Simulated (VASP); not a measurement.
A run of VASP 6.6.1 is set up as follows.

File INCAR:

```
PREC = Accurate
ENCUT = 500
EDIFF = 1E-7
ISMEAR = 0
SIGMA = 0.1
LREAL = F
LASPH = T
NELM = 200
ALGO = Normal
ISIF = 3
LWAVE = F
LCHARG = F
GGA = PE
IBRION = 2
NSW = 100
EDIFFG = -0.01
GGA_COMPAT = F
NELMIN = 4
LMAXMIX = 6
```

KPOINTS

```
regular mesh
0
Gamma
  8 8 8
```

POSCAR

```
Er4Cl
1.0
    5.6879276264      0.0000000000      0.0000000000
    0.0000000000      5.6879276264      0.0000000000
    0.0000000000      0.0000000000      5.6879276264
Er Cl
4 1
Direct
    0.5000000000      0.0000000000      0.0000000000
    0.0000000000      0.5000000000      0.0000000000
    0.0000000000      0.0000000000      0.5000000000
    0.0000000000      0.0000000000      0.0000000000
    0.5000000000      0.5000000000      0.5000000000
```

Potentials or basis: VASP PAW PBE potentials, release 64 (Er_3, Cl), 4f in core.

Run with:

```bash
$ cat potpaw_PBE.64/Er_3/POTCAR potpaw_PBE.64/Cl/POTCAR > POTCAR
$ mpirun -np 1 vasp_std > vasp.out
```

(1) Estimate the relaxed cell.

(2) Estimate the band gap on the k mesh.

(3) What does it give for the relaxed volume?

Answers

(1) a = 5.737 Å, b = 5.737 Å, c = 5.737 Å, α = 90.00°, β = 90.00°, γ = 90.00°.

(2) zero (an odd number of electrons rules out a gap without spin polarisation).

(3) 37.77 Å³/atom.

Caveat: spin-orbit coupling is left out, which moves the levels of the heavy elements; the 4f electrons are frozen in the core, so they carry no moment and show no levels; the run has no spin polarisation.

Timing: the PBE cell relaxation behind this (5 atoms in its input) took 9.3 min on one MPI rank of Intel Xeon 6975P-C (Granite Rapids). The host was shared, so the time is rough.
